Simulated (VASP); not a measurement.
# N (P6_3/mmc) in VASP: electric field gradients with r2SCAN

Aim: the electric field gradients of N with r2SCAN.

Program: VASP 6.6.1. These are calculated values, not measurements. Logs are shortened: lines on timing, memory, paths and dates and some standing lists are left out, and cuts for length are marked.

### Step 1. The cell of the first run

It takes space group P6_3/mmc (No. 194, hexagonal). Conventional cell: a = 4.167 Å, b = 4.167 Å, c = 7.006 Å, α = 90.00°, β = 90.00°, γ = 120.00°. N (site symmetry 3m) has 1 N at 1.11 Å within 1.5 Å.

### Step 2. Electric field gradients, r2SCAN

POSCAR reads:

```
N
1.0
    4.1672328106      0.0000000000      0.0000000000
   -2.0836164053      3.6089294775      0.0000000000
    0.0000000000      0.0000000000      7.0060035100
N
4
Direct
    0.3333333333      0.6666666667      0.3289300400
    0.3333333333      0.6666666667      0.1710699600
    0.6666666667      0.3333333333      0.8289300400
    0.6666666667      0.3333333333      0.6710699600
```

INCAR.step1 reads:

```
SYSTEM = N
ALGO = Normal
EDIFF = 1E-4
ENCUT = 520
GGA = PE
ISMEAR = -1
LASPH = .TRUE.
LCHARG = .FALSE.
LREAL = .FALSE.
LWAVE = .TRUE.
NBANDS = 18
NELM = 60
PREC = Accurate
SIGMA = 0.02
```

INCAR.step2 reads:

```
SYSTEM = N
ALGO = Normal
EDIFF = 1E-8
ENCUT = 520
ISIF = 2
ISMEAR = -1
ISTART = 1
LASPH = .TRUE.
LCHARG = .FALSE.
LEFG = .TRUE.
LMIXTAU = .TRUE.
LREAL = .FALSE.
LWAVE = .FALSE.
METAGGA = R2SCAN
NBANDS = 18
NELM = 60
PREC = Accurate
SIGMA = 0.02
```

KPOINTS reads:

```
k-points
0
G
  7 7 4
  0 0 0
```

Potentials or basis: VASP PAW PBE potentials, release 64 (N).

The run is started by

```
> cat potpaw_PBE.64/N/POTCAR > POTCAR
> cp INCAR.step1 INCAR
> mpirun -np 1 vasp_std > vasp.out
> cp INCAR.step2 INCAR
> mpirun -np 1 vasp_std > vasp.out
```

OUTCAR:

```text
SYSTEM = N
   EDIFF = 1E-8
   ENCUT = 520
   ISIF = 2
   ISMEAR = -1
   ISTART = 1
   LASPH = .TRUE.
   LREAL = .FALSE.
   METAGGA = R2SCAN
   NELM = 60
   PREC = Accurate

 ion  position               nearest neighbor table
   1  0.333  0.667  0.329-   2 1.11
   2  0.333  0.667  0.171-   1 1.11
   3  0.667  0.333  0.829-   4 1.11
   4  0.667  0.333  0.671-   3 1.11

  LATTYP: Found a hexagonal cell.
 ALAT       =     4.1672328106
 C/A-ratio  =     1.6812124084

  Lattice vectors:

 A1 = (   4.1672328106,   0.0000000000,   0.0000000000)
 A2 = (  -2.0836164053,   3.6089294775,   0.0000000000)
 A3 = (   0.0000000000,   0.0000000000,   7.0060035100)

Analysis of symmetry for initial positions (statically):
=====================================================================
 Subroutine PRICEL returns:
 Original cell was already a primitive cell.

 Routine SETGRP: Setting up the symmetry group for a
 hexagonal supercell.

 Subroutine GETGRP returns: Found 24 space group operations
 (whereof 12 operations were pure point group operations)
 out of a pool of 24 trial point group operations.

The static configuration has the point symmetry D_3d.
 The point group associated with its full space group is D_6h.

Analysis of symmetry for dynamics (positions and initial velocities):
=====================================================================
 Subroutine PRICEL returns:
 Original cell was already a primitive cell.

 Routine SETGRP: Setting up the symmetry group for a
 hexagonal supercell.

 Subroutine GETGRP returns: Found 24 space group operations
 (whereof 12 operations were pure point group operations)
 out of a pool of 24 trial point group operations.

The dynamic configuration has the point symmetry D_3d.
 The point group associated with its full space group is D_6h.

 Subroutine INISYM returns: Found 24 space group operations
 (whereof 12 operations are pure point group operations),
 and found     1 'primitive' translations

----------------------------------------------------------------------------------------

                                     Primitive cell

  volume of cell :     105.3650

  direct lattice vectors                    reciprocal lattice vectors
     4.167232811  0.000000000  0.000000000     0.239967395  0.138545240  0.000000000
    -2.083616405  3.608929477  0.000000000     0.000000000  0.277090480  0.000000000
     0.000000000  0.000000000  7.006003510     0.000000000  0.000000000  0.142734727

  length of vectors
     4.167232811  4.167232811  7.006003510     0.277090480  0.277090480  0.142734727

  position of ions in fractional coordinates (direct lattice)
     0.333333333  0.666666667  0.328930040
     0.333333333  0.666666667  0.171069960
     0.666666667  0.333333333  0.828930040
     0.666666667  0.333333333  0.671069960

  ion indices of the primitive-cell ions
   primitive index   ion index
                 1           1
                 2           2
                 3           3
                 4           4

----------------------------------------------------------------------------------------

 KPOINTS: k-points

Automatic generation of k-mesh.
 Grid dimensions read from file:
 generate k-points for:    7    7    4

 Generating k-lattice:

  Cartesian coordinates                     Fractional coordinates (reciprocal lattice)
     0.034281056  0.019792177  0.000000000     0.142857143  0.000000000  0.000000000
     0.000000000  0.039584354  0.000000000     0.000000000  0.142857143  0.000000000
     0.000000000  0.000000000  0.035683682     0.000000000  0.000000000  0.250000000

[... 38 lines left out ...]
   number of dos      NEDOS =    301   number of ions     NIONS =      4
   total plane-waves  NPLWV =  55296
   dimension x,y,z NGX =    32 NGY =   32 NGZ =   54
   dimension x,y,z NGXF=    64 NGYF=   64 NGZF=  108
   ions per type =               4
   NGX,Y,Z   is equivalent  to a cutoff of  12.77, 12.77, 12.81 a.u.
   NGXF,Y,Z  is equivalent  to a cutoff of  25.53, 25.53, 25.63 a.u.
 SYSTEM =  N
   PREC   = accura    normal or accurate (medium, high low for compatibility)
   ISTART =      1    job   : 0-new  1-cont  2-samecut
   ICHARG =      0    charge: 1-file 2-atom 10-const
   ISPIN  =      1    spin polarized calculation?
   LNONCOLLINEAR =      F non collinear calculations
   LSORBIT =      F    spin-orbit coupling
   LASPH  =      T    aspherical Exc in radial PAW
   ENCUT  =  520.0 eV  38.22 Ry    6.18 a.u.   7.75  7.75 13.03*2*pi/ulx,y,z
   NELM   =     60;   NELMIN=  2; NELMDL=  0     # of ELM steps
   EDIFF  = 0.1E-07   stopping-criterion for ELM
   LREAL  =      F    real-space projection
   EDIFFG = 0.1E-06   stopping-criterion for IOM
   NSW    =      0    number of steps for IOM
   IBRION =     -1    ionic relax: 0-MD 1-quasi-New 2-CG
   NFREE  =      0    steps in history (QN), initial steepest desc. (CG)
   ISIF   =      2    stress and relaxation
   ISYM   =      2    0-nonsym 1-usesym 2-fastsym
   POTIM  = 0.5000    time-step for ionic-motion
   TEBEG  =    0.0;   TEEND  =   0.0 temperature during run
   PSTRESS=    0.0 pullay stress
   NELECT =      20.0000    total number of electrons
   NUPDOWN=      -1.0000    fix difference up-down
   EMIN   =  10.00;   EMAX   =-10.00  energy-range for DOS
   EFERMI =   0.00;   METHOD = LEGACY
   ISMEAR =    -1;   SIGMA  =   0.02  broadening in eV -4-tet -1-fermi 0-gaus
   EFERMI_NEDOS =   21; number of points for ismear=-14 and -15
   IALGO  =     38    algorithm
   IMIX   =      4    mixing-type and parameters
     AMIX     =   0.40;   BMIX     =  1.00
     AMIX_MAG =   1.60;   BMIX_MAG =  1.00
  volume/ion in A,a.u.               =      26.34       177.76
  Fermi-wavevector in a.u.,A,eV,Ry     =   0.940848  1.777944 12.043801  0.885194
  Thomas-Fermi vector in A             =   2.068300
   LORBIT       =      0    0 simple, 1 ext, 2 COOP (PROOUT), +10 PAW based schemes
   METAGGA = R2SCAN    functional components
   LHFCALC =     F    Hartree Fock is set to
   AEXX    =    0.0000 exact exchange contribution
   IVDW    =     0    specifies the selected vdW correction
   LEPSILON=     F    determine dielectric tensor
   LRPA    =     F    only Hartree local field effects (RPA)
 non-spin polarized calculation
  energy-cutoff  :      520.00
  volume of cell :      105.37
 maximum number of plane-waves:      2882
 NGX is ok and might be reduce to    32

 number of electron      20.0000001 magnetization

 Free energy of the ion-electron system (eV)
  ---------------------------------------------------
  ext. energy  EPLUGINS =         0.00000000
  ---------------------------------------------------
  free energy    TOTEN  =       -36.45120891 eV

  energy without entropy =      -36.45120891  energy(sigma->0) =      -36.45120891

 E-fermi :  -6.7519     XC(G=0):  -5.9087

 val. band max:       -7.2693557041   @ k =   0.0000   0.0000   0.0000
 cond. band min:       0.4677926979   @ k =   0.2857   0.2857   0.0000
 fundamental gap:      7.7371484020
 Fermi energy:        -6.7518626653

 k-point     1 :       0.0000    0.0000    0.0000
  band No.  band energies     occupation
      1     -26.7518      2.00000
      2     -26.7260      2.00000
      3     -11.7144      2.00000
      4     -10.9966      2.00000
      5      -8.9264      2.00000
      6      -8.9264      2.00000
[... 481 lines left out ...]
      5      -9.0840      2.00000
      6      -9.0840      2.00000
[... 10 lines left out ...]
     17       6.7866      0.00000
     18       6.7866      0.00000

------------------------ aborting loop because EDIFF is reached ----------------------------------------

  FORCE on cell =-STRESS in cart. coord.  units (eV):
  Direction    XX          YY          ZZ          XY          YZ          ZX
  --------------------------------------------------------------------------------------
  -------------------------------------------------------------------------------------
  Total       -0.1581810     -0.1581810      0.3341752      0.0000000     -0.0000000      0.0000000
  in kB       -2.4052959     -2.4052959      5.0814581      0.0000000     -0.0000000      0.0000000
  external PRESSURE =       0.0902887 kB  Pullay stress =       0.0000000 kB

 VOLUME and BASIS-vectors are now :
 -----------------------------------------------------------------------------
  energy-cutoff  :      520.00
  volume of cell :      105.37
      direct lattice vectors                 reciprocal lattice vectors
     4.167232811  0.000000000  0.000000000     0.239967395  0.138545240  0.000000000
    -2.083616405  3.608929477  0.000000000     0.000000000  0.277090480  0.000000000
     0.000000000  0.000000000  7.006003510     0.000000000  0.000000000  0.142734727

 POSITION                                       TOTAL-FORCE (eV/Angst)
 -----------------------------------------------------------------------------------
     -0.00000      2.40595      2.30449         0.000000     -0.000000      0.172707
     -0.00000      2.40595      1.19852        -0.000000      0.000000     -0.172707
      2.08362      1.20298      5.80749        -0.000000     -0.000000      0.172707
      2.08362      1.20298      4.70152        -0.000000      0.000000     -0.172707
 -----------------------------------------------------------------------------------
    total drift:                               -0.000000      0.000000      0.000000

  FREE ENERGIE OF THE ION-ELECTRON SYSTEM (eV)
  ---------------------------------------------------
  free  energy   TOTEN  =       -36.4512089109 eV

  energy  without entropy=      -36.4512089109  energy(sigma->0) =      -36.45120891

 Electric field gradients (V/A^2)
---------------------------------------------------------------------
 ion       V_xx      V_yy      V_zz      V_xy      V_xz      V_yz
---------------------------------------------------------------------
   1      63.705    63.705  -127.409    -0.000     0.000    -0.000
   2      63.705    63.705  -127.409    -0.000    -0.000     0.000
   3      63.705    63.705  -127.409    -0.000    -0.000     0.000
   4      63.705    63.705  -127.409    -0.000     0.000    -0.000
---------------------------------------------------------------------

 Electric field gradients after diagonalization (V/A^2)
 (convention: |V_zz| > |V_xx| > |V_yy|)
----------------------------------------------------------------------
 ion       V_xx      V_yy      V_zz     asymmetry (V_yy - V_xx)/ V_zz
----------------------------------------------------------------------
   1      63.705    63.704  -127.409       0.000
   2      63.705    63.704  -127.409       0.000
   3      63.705    63.704  -127.409       0.000
   4      63.705    63.704  -127.409       0.000
----------------------------------------------------------------------

           NMR quadrupolar parameters

 Cq : quadrupolar parameter    Cq=e*Q*V_zz/h
 eta: asymmetry parameters     (V_yy - V_xx)/ V_zz
 Q  : nuclear electric quadrupole moment in mb (millibarn)
----------------------------------------------------------------------
 ion       Cq(MHz)       eta       Q (mb)
----------------------------------------------------------------------
   1      -0.308       0.000       1.000
   2      -0.308       0.000       1.000
   3      -0.308       0.000       1.000
   4      -0.308       0.000       1.000
----------------------------------------------------------------------
```

It took 4.4 min on 1 thread of Intel Xeon (Emerald Rapids), shared host; peak memory 0.23 GiB.

Results:

```
Free energy                             : -36.4512 eV
Pressure                                : 0.0 GPa
Largest force                           : 0.173 eV/Å
Band gap on the k mesh                  : 7.74 eV (least direct gap 8.01 eV)
Largest electric field gradient by atom : N -127.4 V/Å²
```

Forces in eV/Å, atoms in the order of the input:
```
N    0.000  0.000  0.173
N    0.000  0.000 -0.173
N    0.000  0.000  0.173
N    0.000  0.000 -0.173
```

Stress tensor (GPa, compression positive):
```
-0.24  0.00  0.00
 0.00 -0.24  0.00
 0.00  0.00  0.51
```

Electric field gradients, principal values (V/Å²):
```csv
atom,least,middle,greatest (by size)
1 N,63.704,63.705,-127.409
2 N,63.704,63.705,-127.409
3 N,63.704,63.705,-127.409
4 N,63.704,63.705,-127.409
```

Caveat: the standard files for N, O and F lose accuracy on very short bonds; without QUAD_EFG the Cq values of the log hold for a quadrupole moment of 1 mb, not for the nuclei; the PAW data sets were made with another functional, which shifts forces and pressure a little.
